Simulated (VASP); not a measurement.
# CmTlS2 (R-3m) in VASP: single point with PBEsol

Aim: the single point of CmTlS2 with PBEsol.

Everything below comes from runs of VASP 6.6.1. Logs are shortened: lines on timing, memory, paths and dates and some standing lists are left out, and cuts for length are marked.

### 1 The cell of the first run

Symmetry: R-3m, No. 166, trigonal system. The conventional cell has a = 4.091 Å, b = 4.091 Å, c = 22.384 Å, α = 90.00°, β = 90.00°, γ = 120.00°. Within 4.5 Å of Tl (site symmetry -3m) lie 6 S at 3.26 Å and 6 Tl at 4.09 Å and 6 Cm at 4.42 Å. Within 3.7 Å of Cm (site symmetry -3m) lie 6 S at 2.79 Å. S (site symmetry 3m) has 3 Cm at 2.79 Å and 3 Tl at 3.26 Å and 3 S at 3.80 Å within 3.9 Å.

### 2 Single point, PBEsol, collinear spin (27.04 Å³/atom)

Input file INCAR:

```
PREC = Accurate
ENCUT = 520
EDIFF = 1E-7
ISMEAR = 0
SIGMA = 0.05
LREAL = F
LASPH = T
NELM = 150
ALGO = Normal
ISIF = 2
LWAVE = F
LCHARG = F
ISPIN = 2
MAGMOM = 0 7.28 0 0
LORBIT = 11
LMAXMIX = 6
GGA = PS
NBANDS = 34
```

Input file KPOINTS:

```
regular mesh
0
Gamma
  6 6 6
```

Input file POSCAR:

```
CmTlS2
1.0
    2.0457043495      1.1810879569      7.4611838829
   -2.0457043495      1.1810879569      7.4611838829
    0.0000000000     -2.3621759138      7.4611838829
Tl Cm S
1 1 2
Direct
    0.5000000000      0.5000000000      0.5000000000
    0.0000000000      0.0000000000      0.0000000000
    0.2667204838      0.2667204838      0.2667204838
    0.7332795162      0.7332795162      0.7332795162
```

Potentials or basis: VASP PAW PBE potentials, release 64 (Tl_d, Cm, S).

Run with:

```console
> cat potpaw_PBE.64/Tl_d/POTCAR potpaw_PBE.64/Cm/POTCAR potpaw_PBE.64/S/POTCAR > POTCAR
> mpirun -np 1 vasp_std > vasp.out
```

OUTCAR:

```text
PREC = Accurate
   ENCUT = 520
   EDIFF = 1E-7
   ISMEAR = 0
   LREAL = F
   LASPH = T
   NELM = 150
   ISIF = 2
   ISPIN = 2
   LORBIT = 11
   GGA = PS

 ion  position               nearest neighbor table
   1  0.500  0.500  0.500-   3 3.26   3 3.26   4 3.26   4 3.26   3 3.26   4 3.26
   2  0.000  0.000  0.000-   4 2.79   4 2.79   3 2.79   3 2.79   4 2.79   3 2.79
   3  0.267  0.267  0.267-   2 2.79   2 2.79   2 2.79   1 3.26   1 3.26   1 3.26
   4  0.733  0.733  0.733-   2 2.79   2 2.79   2 2.79   1 3.26   1 3.26   1 3.26

  LATTYP: Found a trigonal (rhomboedric) cell.
 ALAT       =     7.8261829765
 COS(alpha) =     0.8633480801

  Lattice vectors:

 A1 = (   2.0457043495,   1.1810879569,   7.4611838829)
 A2 = (  -2.0457043495,   1.1810879569,   7.4611838829)
 A3 = (   0.0000000000,  -2.3621759138,   7.4611838829)

Analysis of symmetry for initial positions (statically):
=====================================================================
 Subroutine PRICEL returns:
 Original cell was already a primitive cell.

 Routine SETGRP: Setting up the symmetry group for a
 trigonal (rhombohedral) supercell.

 Subroutine GETGRP returns: Found 12 space group operations
 (whereof 12 operations were pure point group operations)
 out of a pool of 12 trial point group operations.

The static configuration has the point symmetry D_3d.

Analysis of symmetry for dynamics (positions and initial velocities):
=====================================================================
 Subroutine PRICEL returns:
 Original cell was already a primitive cell.

 Routine SETGRP: Setting up the symmetry group for a
 trigonal (rhombohedral) supercell.

 Subroutine GETGRP returns: Found 12 space group operations
 (whereof 12 operations were pure point group operations)
 out of a pool of 12 trial point group operations.

The dynamic configuration has the point symmetry D_3d.

Analysis of structural, dynamic, and magnetic symmetry:
=====================================================================
 Subroutine PRICEL returns:
 Original cell was already a primitive cell.

 Routine SETGRP: Setting up the symmetry group for a
 trigonal (rhombohedral) supercell.

 Subroutine GETGRP returns: Found 12 space group operations
 (whereof 12 operations were pure point group operations)
 out of a pool of 12 trial point group operations.

The overall configuration has the point symmetry D_3d.

 Subroutine INISYM returns: Found 12 space group operations
 (whereof 12 operations are pure point group operations),
 and found     1 'primitive' translations

----------------------------------------------------------------------------------------

                                     Primitive cell

  volume of cell :     108.1643

  direct lattice vectors                    reciprocal lattice vectors
     2.045704349  1.181087957  7.461183883     0.244414595  0.141112832  0.044675663
    -2.045704349  1.181087957  7.461183883    -0.244414595  0.141112832  0.044675663
     0.000000000 -2.362175914  7.461183883     0.000000000 -0.282225664  0.044675663

  length of vectors
     7.826182977  7.826182977  7.826182977     0.285739813  0.285739813  0.285739813

  position of ions in fractional coordinates (direct lattice)
     0.500000000  0.500000000  0.500000000
     0.000000000  0.000000000  0.000000000
     0.266720484  0.266720484  0.266720484
     0.733279516  0.733279516  0.733279516

  ion indices of the primitive-cell ions
   primitive index   ion index
                 1           1
                 2           2
                 3           3
                 4           4

----------------------------------------------------------------------------------------

 KPOINTS: regular mesh

Automatic generation of k-mesh.
 Grid dimensions read from file:
 generate k-points for:    6    6    6

 Generating k-lattice:

  Cartesian coordinates                     Fractional coordinates (reciprocal lattice)
     0.040735766  0.023518805  0.007445944     0.166666667  0.000000000 -0.000000000
    -0.040735766  0.023518805  0.007445944     0.000000000  0.166666667 -0.000000000
     0.000000000 -0.047037611  0.007445944    -0.000000000 -0.000000000  0.166666667

  Length of vectors
     0.047623302  0.047623302  0.047623302

  Shift w.r.t. Gamma in fractional coordinates (k-lattice)
     0.000000000  0.000000000  0.000000000

 Subroutine IBZKPT returns following result:
 ===========================================

 Found     32 irreducible k-points:

 Following reciprocal coordinates:
            Coordinates               Weight
  0.000000  0.000000  0.000000      1.000000
  0.166667  0.000000  0.000000      6.000000
  0.333333  0.000000  0.000000      6.000000
  0.500000 -0.000000  0.000000      3.000000
  0.166667  0.166667  0.000000      6.000000
  0.333333  0.166667  0.000000     12.000000
[... 16 lines left out ...]
  0.500000  0.500000  0.166667      6.000000
 -0.333333  0.500000  0.166667     12.000000
 [... further k-points ...]
   k-points           NKPTS =     32   k-points in BZ     NKDIM =     32   number of bands    NBANDS=     34
   number of dos      NEDOS =    301   number of ions     NIONS =      4
   total plane-waves  NPLWV = 216000
   dimension x,y,z NGX =    60 NGY =   60 NGZ =   60
   dimension x,y,z NGXF=   120 NGYF=  120 NGZF=  120
   ions per type =               1   1   2
   NGX,Y,Z   is equivalent  to a cutoff of  12.75, 12.75, 12.75 a.u.
   NGXF,Y,Z  is equivalent  to a cutoff of  25.49, 25.49, 25.49 a.u.
 SYSTEM =  unknown system
   PREC   = accura    normal or accurate (medium, high low for compatibility)
   ISTART =      0    job   : 0-new  1-cont  2-samecut
   ICHARG =      2    charge: 1-file 2-atom 10-const
   ISPIN  =      2    spin polarized calculation?
   LNONCOLLINEAR =      F non collinear calculations
   LSORBIT =      F    spin-orbit coupling
   LASPH  =      T    aspherical Exc in radial PAW
   ENCUT  =  520.0 eV  38.22 Ry    6.18 a.u.  14.55 14.55 14.55*2*pi/ulx,y,z
   NELM   =    150;   NELMIN=  2; NELMDL= -5     # of ELM steps
   EDIFF  = 0.1E-06   stopping-criterion for ELM
   LREAL  =      F    real-space projection
   EDIFFG = 0.1E-05   stopping-criterion for IOM
   NSW    =      0    number of steps for IOM
   IBRION =     -1    ionic relax: 0-MD 1-quasi-New 2-CG
   NFREE  =      0    steps in history (QN), initial steepest desc. (CG)
   ISIF   =      2    stress and relaxation
   ISYM   =      2    0-nonsym 1-usesym 2-fastsym
   POTIM  = 0.5000    time-step for ionic-motion
   TEBEG  =    0.0;   TEEND  =   0.0 temperature during run
   PSTRESS=    0.0 pullay stress
   NELECT =      43.0000    total number of electrons
   NUPDOWN=      -1.0000    fix difference up-down
   EMIN   =  10.00;   EMAX   =-10.00  energy-range for DOS
   EFERMI =   0.00;   METHOD = LEGACY
   ISMEAR =     0;   SIGMA  =   0.05  broadening in eV -4-tet -1-fermi 0-gaus
   EFERMI_NEDOS =   21; number of points for ismear=-14 and -15
   IALGO  =     38    algorithm
   IMIX   =      4    mixing-type and parameters
     AMIX     =   0.40;   BMIX     =  1.00
     AMIX_MAG =   1.60;   BMIX_MAG =  1.00
  volume/ion in A,a.u.               =      27.04       182.48
  Fermi-wavevector in a.u.,A,eV,Ry     =   1.203750  2.274758 19.715032  1.449014
  Thomas-Fermi vector in A             =   2.339495
   LORBIT       =     11    0 simple, 1 ext, 2 COOP (PROOUT), +10 PAW based schemes
   GGA     = PS    functional components
   LHFCALC =     F    Hartree Fock is set to
   AEXX    =    0.0000 exact exchange contribution
   IVDW    =     0    specifies the selected vdW correction
   LEPSILON=     F    determine dielectric tensor
   LRPA    =     F    only Hartree local field effects (RPA)
 spin polarized calculation
 Gauss-broadening in eV      SIGMA  =   0.05
  energy-cutoff  :      520.00
  volume of cell :      108.16
 maximum number of plane-waves:      2950
 NGX is ok and might be reduce to    60
   NGX = 29   NGY = 29   NGZ = 29

 number of electron      43.0000002 magnetization       6.9998639

 Free energy of the ion-electron system (eV)
  ---------------------------------------------------
  ext. energy  EPLUGINS =         0.00000000
  ---------------------------------------------------
  free energy    TOTEN  =       -34.90775483 eV

  energy without entropy =      -34.90775483  energy(sigma->0) =      -34.90775483

 E-fermi :   6.1927     XC(G=0):  -9.8020

 val. band max:        5.8562562226   @ k =   0.5000   0.5000   0.5000
 cond. band min:       6.5629512500   @ k =   0.5000   0.5000   0.0000
 fundamental gap:      0.7066950274
 Fermi energy:         6.1926558897

 spin component 1

 k-point     1 :       0.0000    0.0000    0.0000
  band No.  band energies     occupation
      1     -46.0254      1.00000
      2     -16.0172      1.00000
      3     -15.7695      1.00000
      4     -15.7695      1.00000
      5      -7.2361      1.00000
      6      -6.1641      1.00000
[... 853 lines left out ...]
     32      12.2986      0.00000
     33      12.3536      0.00000

 [... further k-points ...]

 spin component 2

 k-point     1 :       0.0000    0.0000    0.0000
  band No.  band energies     occupation
      1     -42.3920      1.00000
      2     -13.4969      1.00000
      3     -13.1360      1.00000
      4     -13.1360      1.00000
      5      -7.1692      1.00000
      6      -6.0116      1.00000
[... 853 lines left out ...]
     32      12.8575      0.00000
     33      13.1743      0.00000

 [... further k-points ...]

 [bands above 33 left out]

------------------------ aborting loop because EDIFF is reached ----------------------------------------

  FORCE on cell =-STRESS in cart. coord.  units (eV):
  Direction    XX          YY          ZZ          XY          YZ          ZX
  --------------------------------------------------------------------------------------
  -------------------------------------------------------------------------------------
  Total       -1.4140648     -1.4140648     -1.3544444      0.0000000     -0.0000000      0.0000000
  in kB      -20.9457434    -20.9457434    -20.0626210      0.0000000     -0.0000000      0.0000000
  external PRESSURE =     -20.6513692 kB  Pullay stress =       0.0000000 kB

 VOLUME and BASIS-vectors are now :
 -----------------------------------------------------------------------------
  energy-cutoff  :      520.00
  volume of cell :      108.16
      direct lattice vectors                 reciprocal lattice vectors
     2.045704349  1.181087957  7.461183883     0.244414595  0.141112832  0.044675663
    -2.045704349  1.181087957  7.461183883    -0.244414595  0.141112832  0.044675663
     0.000000000 -2.362175914  7.461183883     0.000000000 -0.282225664  0.044675663

 POSITION                                       TOTAL-FORCE (eV/Angst)
 -----------------------------------------------------------------------------------
      0.00000      0.00000     11.19178        -0.000000     -0.000000     -0.000000
      0.00000      0.00000      0.00000         0.000000      0.000000     -0.000000
      0.00000      0.00000      5.97015        -0.000000      0.000000      0.012079
      0.00000      0.00000     16.41340        -0.000000      0.000000     -0.012079
 -----------------------------------------------------------------------------------
    total drift:                               -0.000000     -0.000000      0.000000

  FREE ENERGIE OF THE ION-ELECTRON SYSTEM (eV)
  ---------------------------------------------------
  free  energy   TOTEN  =       -34.9077548329 eV

  energy  without entropy=      -34.9077548329  energy(sigma->0) =      -34.90775483

 total charge

# of ion       s       p       d       f       tot
--------------------------------------------------
    1        1.288   0.168   9.664   0.000  11.120
    2        2.155   6.259   0.674   7.041  16.130
    3        1.328   2.384   0.000   0.000   3.713
    4        1.328   2.384   0.000   0.000   3.713
--------------------------------------------------
tot          6.100  11.196  10.338   7.041  34.676

 magnetization (x)

# of ion       s       p       d       f       tot
--------------------------------------------------
    1       -0.001   0.003   0.001   0.000   0.003
    2        0.021  -0.097   0.103   6.662   6.688
    3       -0.002  -0.012   0.000   0.000  -0.014
    4       -0.002  -0.012   0.000   0.000  -0.014
--------------------------------------------------
tot          0.015  -0.118   0.104   6.662   6.663
```

It took 22 min on 1 thread of Intel Xeon Platinum 8488C (Sapphire Rapids), shared host; peak memory 0.79 GiB.

Results:

- Free energy: -34.9078 eV
- Pressure: -2.1 GPa
- Largest force: 0.012 eV/Å
- Band gap on the k mesh: 0.71 eV (least direct gap 1.01 eV)
- Net moment: 7.00 μB per cell
- Site moments: Tl +0.00; Cm +6.69; S -0.01 μB
- Valence electrons inside the program's atomic spheres: Tl 11.12; Cm 16.13; S 3.71

Forces on the atoms (eV/Å):
```
Tl   0.000  0.000  0.000
Cm   0.000  0.000  0.000
S    0.000  0.000  0.012
S    0.000  0.000 -0.012
```

Stress tensor (GPa, compression positive):
```
-2.09  0.00  0.00
 0.00 -2.09  0.00
 0.00  0.00 -2.01
```

Levels at points of the mesh, in eV from the valence-band top:
Spin up:
| k point | band 22 | band 23 | band 24 | band 25 | band 26 | band 27 | band 28 | band 29 |
| --- | --- | --- | --- | --- | --- | --- | --- | --- |
| (0.00, 0.00, 0.00) | -2.38 | -1.19 | -0.74 | -0.74 | 2.01 | 2.01 | 2.17 | 2.93 |
| (0.50, 0.00, 0.00) | -2.45 | -2.36 | -1.28 | -0.79 | 0.99 | 1.46 | 2.69 | 3.42 |
| (0.50, 0.50, 0.00) | -2.49 | -2.46 | -1.69 | -1.47 | 0.91 | 1.19 | 3.85 | 3.93 |
| (0.50, 0.50, 0.50) | -2.38 | -0.67 | -0.67 | 0.00 | 1.39 | 1.97 | 1.97 | 3.05 |
Spin down:
| k point | band 16 | band 17 | band 18 | band 19 | band 20 | band 21 |
| --- | --- | --- | --- | --- | --- | --- |
| (0.00, 0.00, 0.00) | -2.69 | -1.98 | -1.98 | 1.00 | 1.22 | 1.22 |
| (0.50, 0.00, 0.00) | -2.61 | -2.13 | -1.43 | 1.06 | 1.06 | 1.21 |
| (0.50, 0.50, 0.00) | -2.84 | -2.69 | -2.34 | 0.71 | 1.05 | 1.09 |
| (0.50, 0.50, 0.50) | -1.92 | -1.92 | -1.02 | 1.01 | 1.23 | 1.23 |

Caveat: the magnetic or orbital state may not be the lowest; the PAW data sets were made with another functional, which shifts forces and pressure a little; spin-orbit coupling is left out, which moves the levels of the heavy elements. A k mesh can miss the band edges.
